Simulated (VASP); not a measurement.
Input of a VASP 6.6.1 run:

INCAR

```
PREC = Accurate
ENCUT = 500
EDIFF = 1E-6
ISMEAR = -1
SIGMA = 0.05
LREAL = F
LASPH = T
NELM = 120
ALGO = Normal
ISIF = 2
LWAVE = F
LCHARG = F
GGA = PS
NBANDS = 11
GGA_COMPAT = F
```

The input KPOINTS:

```
regular mesh
0
Gamma
  8 8 8
```

The input POSCAR:

```
AlAs
1.0
    0.0000000000      2.7726205221      2.7726205221
    2.7726205221      0.0000000000      2.7726205221
    2.7726205221      2.7726205221      0.0000000000
As Al
1 1
Direct
    0.7500000000      0.7500000000      0.7500000000
    0.0000000000      0.0000000000      0.0000000000
```

Potentials or basis: VASP PAW PBE potentials, release 64 (As, Al).

Launch:

```sh
$ cat potpaw_PBE.64/As/POTCAR potpaw_PBE.64/Al/POTCAR > POTCAR
$ mpirun -np 1 vasp_std > vasp.out
```

Problem. Predict the band gap on the k mesh.

Solution. 1.21 eV, indirect (least direct gap 2.47 eV).

Problem. Estimate the pressure.

Solution. 6.2 GPa.

Caveat: the PAW data sets were made with another functional, which shifts forces and pressure a little. A k mesh can miss the band edges.

The PBEsol single point behind this (2 atoms in its input) took 14 s (wall time) on one MPI rank of Intel Xeon 6975P-C. The host was shared with other jobs, which can slow a run.
